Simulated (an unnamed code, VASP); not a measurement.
# MgSe in VASP and in the unnamed code

```
Mg Se
1.0
     3.68907    0.00000    0.00000
     0.00000    3.68907    0.00000
     0.00000    0.00000    4.73872
Mg Se
1 1
Direct
  0.00000 0.00000 0.00000
  0.50000 0.50000 0.00000
```

Alike in both runs: functional PBE; k mesh 4 × 4 × 4; occupations gaussian, width 0.15 eV; no spin polarisation.

The unnamed code relaxed the structure, and its values are those at the end. VASP's run is a single point on that final structure, the one shown.

```csv
,VASP,unnamed code
version,VASP 6.6.1,unnamed code
potentials or method,"VASP PAW PBE potentials, release 64 (Mg, Se), cutoff 600 eV","scalar-relativistic, plane waves, PAW"
valence electrons in the cell,8,26
```

```csv
,VASP,unnamed code,unnamed code less VASP
gap on the k mesh at the Fermi level (eV),1.05,1.07,+0.022
least direct gap on the mesh (eV),1.05,1.07,+0.022
pressure (GPa),0.3,0.4,+0.03
```

The functional is the same, so the differences come from potentials, cutoffs and numerics. VASP's potentials hold 8 valence electrons a cell and the unnamed code's 26, so a difference there can come from the potentials and not from the codes.

The k mesh is coarse, so the values compare programs but aren't converged.

How long it took:

- unnamed code: 3.1 s of wall time on 1 thread of an AMD EPYC 9R45 (Zen 5), started by `dft run input.yaml --threads 1 --pin off --max-ram 2560MiB --backend cpu --events-out ev --progress --plain --runs-dir out`.

Each time is that of a single run on a shared host, so it is rough. The unnamed code's time covers its whole relaxation, of 6 steps. The unnamed code was a development build. These times show the scale of the cost.
